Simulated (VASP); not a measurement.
# CoSn (P6/mmm) in VASP: notebook

Runs on CoSn. Level: PBE. Tasks: single point, relaxation of cell and atoms.

Everything below comes from runs of VASP 6.6.1. Logs are shortened: lines on timing, memory, paths and dates and some standing lists are left out, and cuts for length are marked.

### Step 1. The cell of the first run

The structure is hexagonal, space group P6/mmm (No. 191). The conventional cell has a = 5.269 Å, b = 5.269 Å, c = 4.209 Å, α = 90.00°, β = 90.00°, γ = 120.00°. Within 3.4 Å of Co (site symmetry mmm) lie 6 Sn at 2.60 to 2.63 Å and 4 Co at 2.63 Å. Within 3.4 Å of Sn (site symmetry -6m2) lie 6 Co at 2.60 Å and 3 Sn at 3.04 Å. Within 3.5 Å of Sn (site symmetry 6/mmm) lie 6 Co at 2.63 Å.

### Step 2. Single point, PBE

File INCAR:

```
ALGO = Fast
EDIFF = 1E-7
ENCUT = 520
GGA = PE
ISIF = 2
ISMEAR = 0
LASPH = T
LCHARG = F
LREAL = F
LWAVE = F
NBANDS = 44
NELM = 60
PREC = Accurate
SIGMA = 0.1
```

File KPOINTS:

```
k-points
0
Gamma
  12 12 8
```

File POSCAR:

```
CoSn
1.0
    5.2694842494      0.0000000000      0.0000000000
   -2.6347421247      4.5635072248      0.0000000000
    0.0000000000      0.0000000000      4.2091966287
Co Sn
3 3
Direct
    0.0000000000      0.5000000000      0.0000000000
    0.5000000000      0.5000000000      0.0000000000
    0.5000000000      0.0000000000      0.0000000000
    0.6666666667      0.3333333333      0.5000000000
    0.3333333333      0.6666666667      0.5000000000
    0.0000000000      0.0000000000      0.0000000000
```

Potentials or basis: VASP PAW PBE potentials, release 64 (Co, Sn_d).

The run is started by

```sh
$ cat potpaw_PBE.64/Co/POTCAR potpaw_PBE.64/Sn_d/POTCAR > POTCAR
$ mpirun -np 1 vasp_std > vasp.out
```

OUTCAR:

```text
EDIFF = 1E-7
   ENCUT = 520
   GGA = PE
   ISIF = 2
   ISMEAR = 0
   LASPH = T
   LREAL = F
   NELM = 60
   PREC = Accurate

 ion  position               nearest neighbor table
   1  0.000  0.500  0.000-   4 2.60   5 2.60   4 2.60   5 2.60   3 2.63   6 2.63   6 2.63   3 2.63
                             2 2.63   2 2.63
   2  0.500  0.500  0.000-   4 2.60   5 2.60   4 2.60   5 2.60   3 2.63   6 2.63   3 2.63   6 2.63
                             1 2.63   1 2.63
   3  0.500  0.000  0.000-   4 2.60   5 2.60   4 2.60   5 2.60   1 2.63   2 2.63   2 2.63   1 2.63
                             6 2.63   6 2.63
   4  0.667  0.333  0.500-   3 2.60   3 2.60   1 2.60   1 2.60   2 2.60   2 2.60   5 3.04   5 3.04
                             5 3.04   6 3.70   6 3.70   6 3.70   6 3.70   6 3.70   6 3.70
   5  0.333  0.667  0.500-   3 2.60   3 2.60   1 2.60   1 2.60   2 2.60   2 2.60   4 3.04   4 3.04
                             4 3.04   6 3.70   6 3.70   6 3.70   6 3.70   6 3.70   6 3.70
   6  0.000  0.000  0.000-   1 2.63   2 2.63   1 2.63   2 2.63   3 2.63   3 2.63   5 3.70   4 3.70
                             5 3.70   4 3.70   4 3.70   4 3.70   5 3.70   5 3.70   4 3.70   5 3.70

  LATTYP: Found a hexagonal cell.
 ALAT       =     5.2694842494
 C/A-ratio  =     0.7987872113

  Lattice vectors:

 A1 = (   5.2694842494,   0.0000000000,   0.0000000000)
 A2 = (  -2.6347421247,   4.5635072248,   0.0000000000)
 A3 = (   0.0000000000,   0.0000000000,   4.2091966287)

Analysis of symmetry for initial positions (statically):
=====================================================================
 Subroutine PRICEL returns:
 Original cell was already a primitive cell.

 Routine SETGRP: Setting up the symmetry group for a
 hexagonal supercell.

 Subroutine GETGRP returns: Found 24 space group operations
 (whereof 24 operations were pure point group operations)
 out of a pool of 24 trial point group operations.

The static configuration has the point symmetry D_6h.

Analysis of symmetry for dynamics (positions and initial velocities):
=====================================================================
 Subroutine PRICEL returns:
 Original cell was already a primitive cell.

 Routine SETGRP: Setting up the symmetry group for a
 hexagonal supercell.

 Subroutine GETGRP returns: Found 24 space group operations
 (whereof 24 operations were pure point group operations)
 out of a pool of 24 trial point group operations.

The dynamic configuration has the point symmetry D_6h.

 Subroutine INISYM returns: Found 24 space group operations
 (whereof 24 operations are pure point group operations),
[... 104 lines left out ...]
   EDIFF  = 0.1E-06   stopping-criterion for ELM
   LREAL  =      F    real-space projection
   EDIFFG = 0.1E-05   stopping-criterion for IOM
   NSW    =      0    number of steps for IOM
   IBRION =     -1    ionic relax: 0-MD 1-quasi-New 2-CG
   NFREE  =      0    steps in history (QN), initial steepest desc. (CG)
   ISIF   =      2    stress and relaxation
   ISYM   =      2    0-nonsym 1-usesym 2-fastsym
   POTIM  = 0.5000    time-step for ionic-motion
   TEBEG  =    0.0;   TEEND  =   0.0 temperature during run
   PSTRESS=    0.0 pullay stress
   NELECT =      69.0000    total number of electrons
   NUPDOWN=      -1.0000    fix difference up-down
   EMIN   =  10.00;   EMAX   =-10.00  energy-range for DOS
   EFERMI =   0.00;   METHOD = LEGACY
   ISMEAR =     0;   SIGMA  =   0.10  broadening in eV -4-tet -1-fermi 0-gaus
   EFERMI_NEDOS =   21; number of points for ismear=-14 and -15
   IALGO  =     68    algorithm
   IMIX   =      4    mixing-type and parameters
     AMIX     =   0.40;   BMIX     =  1.00
     AMIX_MAG =   1.60;   BMIX_MAG =  1.00
  volume/ion in A,a.u.               =      16.87       113.84
  Fermi-wavevector in a.u.,A,eV,Ry     =   1.440796  2.722710 28.244242  2.075893
  Thomas-Fermi vector in A             =   2.559500
   LORBIT       =      0    0 simple, 1 ext, 2 COOP (PROOUT), +10 PAW based schemes
   GGA     = PE    functional components
   LHFCALC =     F    Hartree Fock is set to
   AEXX    =    0.0000 exact exchange contribution
   IVDW    =     0    specifies the selected vdW correction
   LEPSILON=     F    determine dielectric tensor
   LRPA    =     F    only Hartree local field effects (RPA)
 non-spin polarized calculation
 RMM-DIIS sequential band-by-band and
 Gauss-broadening in eV      SIGMA  =   0.10
  energy-cutoff  :      520.00
  volume of cell :      101.22
 maximum number of plane-waves:      2746
 NGX is ok and might be reduce to    40
   NGX = 19   NGY = 19   NGZ = 15

 number of electron      69.0000012 magnetization

 Free energy of the ion-electron system (eV)
  ---------------------------------------------------
  ext. energy  EPLUGINS =         0.00000000
  ---------------------------------------------------
  free energy    TOTEN  =       -33.25049667 eV

  energy without entropy =      -33.23836594  energy(sigma->0) =      -33.24443130

 E-fermi :   9.9533     XC(G=0): -11.7844

 val. band max:        9.9383700058   @ k =   0.3333   0.0000   0.1250
 cond. band min:       9.9823441925   @ k =   0.2500   0.0000   0.0000
 fundamental gap:      0.0439741867
 Fermi energy:         9.9533192159

 k-point     1 :       0.0000    0.0000    0.0000
  band No.  band energies     occupation
      1     -11.5547      2.00000
      2     -11.4409      2.00000
      3     -11.4409      2.00000
      4     -11.4168      2.00000
      5     -11.4168      2.00000
      6     -11.3211      2.00000
[... 1117 lines left out ...]
     43      14.8246      0.00000
     44      16.4547      0.00000

 [... further k-points ...]
[... 5 lines left out ...]
  --------------------------------------------------------------------------------------
  -------------------------------------------------------------------------------------
  Total        1.2337720      1.2337720      1.1724351      0.0000000      0.0000000      0.0000000
  in kB       19.5289746     19.5289746     18.5580915      0.0000000      0.0000000      0.0000000
  external PRESSURE =      19.2053469 kB  Pullay stress =       0.0000000 kB

 VOLUME and BASIS-vectors are now :
 -----------------------------------------------------------------------------
  energy-cutoff  :      520.00
  volume of cell :      101.22
      direct lattice vectors                 reciprocal lattice vectors
     5.269484249  0.000000000  0.000000000     0.189771893  0.109564853  0.000000000
    -2.634742125  4.563507225  0.000000000     0.000000000  0.219129707  0.000000000
     0.000000000  0.000000000  4.209196629     0.000000000  0.000000000  0.237575026

 POSITION                                       TOTAL-FORCE (eV/Angst)
 -----------------------------------------------------------------------------------
     -1.31737      2.28175      0.00000        -0.000000      0.000000      0.000000
      1.31737      2.28175      0.00000        -0.000000      0.000000      0.000000
      2.63474      0.00000      0.00000        -0.000000      0.000000      0.000000
      2.63474      1.52117      2.10460        -0.000000     -0.000000     -0.000000
     -0.00000      3.04234      2.10460         0.000000      0.000000      0.000000
      0.00000      0.00000      0.00000        -0.000000      0.000000      0.000000
 -----------------------------------------------------------------------------------
    total drift:                               -0.000000      0.000000     -0.000000

  FREE ENERGIE OF THE ION-ELECTRON SYSTEM (eV)
  ---------------------------------------------------
  free  energy   TOTEN  =       -33.2504966694 eV

  energy  without entropy=      -33.2383659399  energy(sigma->0) =      -33.24443130
```

Run time: 10 min. Hardware: 1 thread of AMD EPYC 9R45 (Zen 5), shared host; peak memory 0.41 GiB.

Results:

```
Free energy            : -33.2505 eV
Pressure               : 1.9 GPa
Band gap on the k mesh : zero (an odd number of electrons rules out a gap without spin polarisation)
```

Stress tensor (GPa, compression positive):
```
1.95 0.00 0.00
0.00 1.95 0.00
0.00 0.00 1.86
```

Levels at points of the mesh, in eV from the Fermi level:
| k point | band 32 | band 33 | band 34 | band 35 | band 36 | band 37 |
| --- | --- | --- | --- | --- | --- | --- |
| (0.00, 0.00, 0.00) | -0.42 | -0.39 | -0.39 | 0.53 | 0.63 | 1.39 |
| (0.50, 0.00, 0.00) | -0.41 | -0.40 | 0.74 | 1.03 | 1.70 | 1.81 |
| (0.00, 0.00, 0.50) | -0.49 | -0.48 | -0.48 | -0.38 | -0.38 | -0.13 |
| (0.50, 0.00, 0.50) | -0.68 | -0.48 | -0.42 | -0.38 | -0.12 | 0.45 |

Caveat: spin-orbit coupling is left out, which moves the levels of the heavy elements; the run has no spin polarisation.

### Step 3. Single point, PBE

This run uses another cell than the first one, of 14.09 Å³/atom.

File INCAR:

```
SYSTEM = CoSn
ALGO = Fast
EDIFF = 1E-6
ENCUT = 520
GGA = PE
ISIF = 2
ISMEAR = 0
LASPH = .TRUE.
LCHARG = .FALSE.
LREAL = .FALSE.
LWAVE = .FALSE.
NBANDS = 44
NELM = 80
PREC = Accurate
SIGMA = 0.1
```

File KPOINTS:

```
k-points
0
G
  12 12 10
  0 0 0
```

POSCAR, as its differences from that of step 2:

```diff
@@ -2,5 +2,5 @@
 1.0
-    5.2694842494      0.0000000000      0.0000000000
-   -2.6347421247      4.5635072248      0.0000000000
-    0.0000000000      0.0000000000      4.2091966287
+    4.9619938569      0.0000000000      0.0000000000
+   -2.4809969285      4.2972127335      0.0000000000
+    0.0000000000      0.0000000000      3.9635874214
 Co Sn
```

Potentials or basis: VASP PAW PBE potentials, release 64 (Co, Sn_d).

The run is started by

```sh
$ cat potpaw_PBE.64/Co/POTCAR potpaw_PBE.64/Sn_d/POTCAR > POTCAR
$ mpirun -np 1 vasp_std > vasp.out
```

OUTCAR:

```text
SYSTEM = CoSn
   EDIFF = 1E-6
   ENCUT = 520
   GGA = PE
   ISIF = 2
   ISMEAR = 0
   LASPH = .TRUE.
   LREAL = .FALSE.
   NELM = 80
   PREC = Accurate

 ion  position               nearest neighbor table
   1  0.000  0.500  0.000-   4 2.45   5 2.45   4 2.45   5 2.45   3 2.48   3 2.48   2 2.48   2 2.48
                             6 2.48   6 2.48
   2  0.500  0.500  0.000-   4 2.45   5 2.45   4 2.45   5 2.45   6 2.48   6 2.48   1 2.48   1 2.48
                             3 2.48   3 2.48
   3  0.500  0.000  0.000-   4 2.45   5 2.45   4 2.45   5 2.45   1 2.48   1 2.48   6 2.48   6 2.48
                             2 2.48   2 2.48
   4  0.667  0.333  0.500-   1 2.45   1 2.45   3 2.45   3 2.45   2 2.45   2 2.45   5 2.86   5 2.86
                             5 2.86   6 3.48   6 3.48   6 3.48   6 3.48   6 3.48   6 3.48
   5  0.333  0.667  0.500-   1 2.45   1 2.45   3 2.45   3 2.45   2 2.45   2 2.45   4 2.86   4 2.86
                             4 2.86   6 3.48   6 3.48   6 3.48   6 3.48   6 3.48   6 3.48
   6  0.000  0.000  0.000-   2 2.48   2 2.48   3 2.48   3 2.48   1 2.48   1 2.48   5 3.48   4 3.48
                             5 3.48   4 3.48   4 3.48   5 3.48   5 3.48   4 3.48   5 3.48   5 3.48

  LATTYP: Found a hexagonal cell.
 ALAT       =     4.9619938569
 C/A-ratio  =     0.7987892641

  Lattice vectors:

[... 189 lines left out ...]

 val. band max:       12.6889062018   @ k =   0.0833   0.0000   0.4000
 cond. band min:      12.7053090051   @ k =   0.2500   0.0833   0.3000
 fundamental gap:      0.0164028033
 Fermi energy:        12.7023940367

 k-point     1 :       0.0000    0.0000    0.0000
  band No.  band energies     occupation
      1      -8.9251      2.00000
      2      -8.8981      2.00000
      3      -8.8981      2.00000
      4      -8.8186      2.00000
      5      -8.7926      2.00000
      6      -8.7926      2.00000
[... 1117 lines left out ...]
     43      18.0243      0.00000
     44      20.1990      0.00000

 [... further k-points ...]
[... 5 lines left out ...]
  --------------------------------------------------------------------------------------
  -------------------------------------------------------------------------------------
  Total       21.0535460     21.0535460     21.0490007     -0.0000000     -0.0000000      0.0000000
  in kB      399.1207606    399.1207606    399.0345930     -0.0000000     -0.0000000      0.0000000
  external PRESSURE =     399.0920381 kB  Pullay stress =       0.0000000 kB

 VOLUME and BASIS-vectors are now :
 -----------------------------------------------------------------------------
  energy-cutoff  :      520.00
  volume of cell :       84.51
      direct lattice vectors                 reciprocal lattice vectors
     4.961993857  0.000000000  0.000000000     0.201531890  0.116354491  0.000000000
    -2.480996929  4.297212734  0.000000000     0.000000000  0.232708982  0.000000000
     0.000000000  0.000000000  3.963587421     0.000000000  0.000000000  0.252296693

 POSITION                                       TOTAL-FORCE (eV/Angst)
 -----------------------------------------------------------------------------------
     -1.24050      2.14861      0.00000        -0.000000      0.000000      0.000000
      1.24050      2.14861      0.00000        -0.000000      0.000000      0.000000
      2.48100      0.00000      0.00000        -0.000000      0.000000      0.000000
      2.48100      1.43240      1.98179        -0.000000      0.000000      0.000000
     -0.00000      2.86481      1.98179         0.000000      0.000000      0.000000
      0.00000      0.00000      0.00000        -0.000000      0.000000      0.000000
 -----------------------------------------------------------------------------------
    total drift:                               -0.000000      0.000000     -0.000000

  FREE ENERGIE OF THE ION-ELECTRON SYSTEM (eV)
  ---------------------------------------------------
  free  energy   TOTEN  =       -31.3730482909 eV

  energy  without entropy=      -31.3634259876  energy(sigma->0) =      -31.36823714
```

OSZICAR:

```text
N       E                     dE             d eps       ncg     rms          rms(c)
DAV:   1     0.706467547881E+03    0.70647E+03   -0.31043E+04 10244   0.263E+03
DAV:   2     0.769360789448E+02   -0.62953E+03   -0.60877E+03 10032   0.616E+02
DAV:   3    -0.284204550343E+02   -0.10536E+03   -0.10253E+03 10224   0.230E+02
DAV:   4    -0.337177668764E+02   -0.52973E+01   -0.52692E+01 11256   0.591E+01
DAV:   5    -0.338767485843E+02   -0.15898E+00   -0.15895E+00 14108   0.921E+00    0.172E+01
RMM:   6    -0.331766699850E+02    0.70008E+00   -0.13577E+01 10856   0.266E+01    0.879E+00
RMM:   7    -0.318064129672E+02    0.13703E+01   -0.47655E+00 11684   0.169E+01    0.736E+00
RMM:   8    -0.313627405519E+02    0.44367E+00   -0.13140E+00 11270   0.819E+00    0.647E-01
RMM:   9    -0.313731897933E+02   -0.10449E-01   -0.20688E-01 12897   0.258E+00    0.462E-01
RMM:  10    -0.313736260273E+02   -0.43623E-03   -0.45759E-02 16122   0.123E+00    0.247E-01
RMM:  11    -0.313735229670E+02    0.10306E-03   -0.72423E-03 15904   0.572E-01    0.237E-01
RMM:  12    -0.313730361984E+02    0.48677E-03   -0.40118E-03 14836   0.336E-01    0.777E-02
RMM:  13    -0.313730238647E+02    0.12334E-04   -0.10769E-03 16338   0.183E-01    0.268E-02
RMM:  14    -0.313730455510E+02   -0.21686E-04   -0.30156E-04 17436   0.770E-02    0.301E-02
RMM:  15    -0.313730493893E+02   -0.38383E-05   -0.55292E-05 14984   0.366E-02    0.181E-02
RMM:  16    -0.313730480596E+02    0.13297E-05   -0.14536E-05 13687   0.215E-02    0.270E-03
RMM:  17    -0.313730482909E+02   -0.23135E-06   -0.41940E-06  8551   0.114E-02
   1 F= -.31373048E+02 E0= -.31368237E+02  d E =-.962230E-02
```

It took 6.8 min on 1 thread of AMD EPYC 9R45 (Zen 5), shared host; peak memory 0.42 GiB.

What came out:

- Free energy: -31.3730 eV
- Pressure: 39.9 GPa
- Band gap on the k mesh: zero (an odd number of electrons rules out a gap without spin polarisation)

Levels at points of the mesh, in eV from the Fermi level:
```tsv
k point	band 30	band 31	band 32	band 33	band 34	band 35	band 36	band 37	band 38	band 39
(0.00, 0.00, 0.00)	-0.61	-0.55	-0.55	-0.51	-0.51	0.69	1.10	1.77	1.77	3.43
(0.50, 0.00, 0.00)	-1.24	-0.79	-0.55	-0.53	0.91	1.24	2.14	2.33	3.61	4.07
(0.00, 0.00, 0.50)	-1.15	-1.15	-0.69	-0.63	-0.63	-0.49	-0.49	-0.30	0.70	2.29
(0.50, 0.00, 0.50)	-1.56	-1.17	-0.85	-0.65	-0.57	-0.52	-0.06	0.46	1.63	5.05
```

Caveat: the cell stands under pressure; spin-orbit coupling is left out, which moves the levels of the heavy elements; the run has no spin polarisation. Spin polarisation is off, so any magnetic state and its effect on volume and gap are missing.

(Continued in part 2 of 3.)
